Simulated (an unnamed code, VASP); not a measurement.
# One calculation of Li2Se, two programs

Contents of INCAR:

```
PREC = Accurate
ENCUT = 750
EDIFF = 1E-6
ISMEAR = 0
SIGMA = 0.05
LREAL = False
LASPH = True
NELM = 120
ALGO = Normal
ISIF = 2
LWAVE = False
LCHARG = False
GGA = PE
NBANDS = 13
GGA_COMPAT = False
```

Contents of KPOINTS:

```
Automatic mesh
0
Gamma
  4 4 4
```

Contents of POSCAR:

```
Li2Se
1.0
    0.0000000000      3.0024997683      3.0024997683
    3.0024997683      0.0000000000      3.0024997683
    3.0024997683      3.0024997683      0.0000000000
Li Se
2 1
Direct
    0.2500000000      0.2500000000      0.2500000000
    0.7500000000      0.7500000000      0.7500000000
    0.0000000000      0.0000000000      0.0000000000
```

Input for the unnamed code:

```yaml
crystal:
  lattice:
    - [0.0, 3.0024997683, 3.0024997683]
    - [3.0024997683, 0.0, 3.0024997683]
    - [3.0024997683, 3.0024997683, 0.0]
  atoms:
    - { symbol: Li, position: [0.25, 0.25, 0.25] }
    - { symbol: Li, position: [0.75, 0.75, 0.75] }
    - { symbol: Se, position: [0.0, 0.0, 0.0] }
basis:
  ecutwfc: 420
  ecutrho_ratio: 4
kpoints:
  mp_grid: { grid: [4, 4, 4] }
hamiltonian:
  xc: pbe
scf:
  occupations: { method: gaussian, width: 0.05 }
output:
  forces: true
  stress: true
  eigenvalues: true
  populations: true
  write_density: true
  write_potential: true
  elf: true
  volumetric_format: npy
```

Alike in both runs: task single point; functional PBE; k mesh 4 × 4 × 4; occupations gaussian, width 0.05 eV; no spin polarisation.

```csv
,VASP,unnamed code
version,VASP 6.6.1,unnamed code
potentials or method,"VASP PAW PBE potentials, release 64 (Li_sv, Se)","scalar-relativistic, plane waves, PAW"
plane-wave cutoff (eV),750,420
valence electrons in the cell,12,22
```

```tsv
	VASP	unnamed code	unnamed code less VASP
gap on the k mesh at the Fermi level (eV)	2.97	2.98	+0.006
least direct gap on the mesh (eV)	3.38	3.38	-0.003
pressure (GPa)	0.0	0.1	+0.07
```

VASP's potentials hold 12 valence electrons a cell and the unnamed code's 22, so a difference there can come from the potentials and not from the codes.

The k mesh is coarse, so the values compare programs but aren't converged.

Time and hardware:

- unnamed code: 0.42 s of wall time on 4 threads of an Arm Neoverse V1, started by `dft run input.yaml --threads 4 --pin off --max-ram 8192MiB --backend cpu --events-out ev --progress --plain --runs-dir out`.

Each time is that of a single run on a host shared with other jobs, which can slow it. A time includes anything else that the run computed. The unnamed code was a development build.
